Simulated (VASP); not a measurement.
Here is a VASP 6.6.1 calculation.

File POSCAR:

```
KScS2
1.0
    3.8221979344      0.0000000000      0.0000000000
    0.0000000000      4.0352596435      0.0000000000
    0.0000000000      0.0000000000      5.4654928286
K S Sc
1 2 1
Direct
    0.0000000000      0.0000000000      0.0000000000
    0.0000000000      0.0000000000      0.5000000000
    0.5000000000      0.5000000000      0.0000000000
    0.5000000000      0.5000000000      0.5000000000
```

The input INCAR.step1:

```
PREC = Accurate ; ENCUT = 520
EDIFF = 1E-5 ; ISMEAR = -1
SIGMA = 0.02 ; LREAL = F
LASPH = T ; NELM = 80
ALGO = Normal ; ISIF = 2
LWAVE = T ; LCHARG = F
GGA = PE ; NBANDS = 24
KPAR = 2
```

File INCAR.step2:

```
PREC = Accurate ; ENCUT = 520
EDIFF = 1E-7 ; ISMEAR = -1
SIGMA = 0.02 ; LREAL = F
LASPH = T ; NELM = 80
ALGO = Normal ; ISIF = 2
LWAVE = F ; LCHARG = F
GGA = PE ; LHFCALC = T
HFSCREEN = 0.2079 ; PRECFOCK = Normal
ISTART = 1 ; NBANDS = 24
KPAR = 2
```

The input KPOINTS:

```
Automatic mesh
0
Gamma
  4 4 4
```

Potentials or basis: VASP PAW PBE potentials, release 64 (K_sv, S, Sc_sv).

The run is started by

```console
$ cat potpaw_PBE.64/K_sv/POTCAR potpaw_PBE.64/S/POTCAR potpaw_PBE.64/Sc_sv/POTCAR > POTCAR
$ cp INCAR.step1 INCAR
$ mpirun -np 2 vasp_std > vasp.out
$ cp INCAR.step2 INCAR
$ mpirun -np 2 vasp_std > vasp.out
```

(1) What does it give for the pressure?

(2) Predict the band gap on the k mesh.

Answers

(1) 3.4 GPa.

(2) 0.40 eV.

Caveat: the cell differs from its parent crystal (uniaxial x strain -5.3%); the stress differs along the axes, from 0 to 7 GPa; the PAW data sets were made with another functional, which shifts forces and pressure a little.

Run time: the HSE06 single point behind this (4 atoms in its input) took 57 min of wall time on 2 MPI ranks of Intel Xeon Platinum 8259CL (Skylake/Cascade Lake). The host was shared with other jobs, which can slow a run.
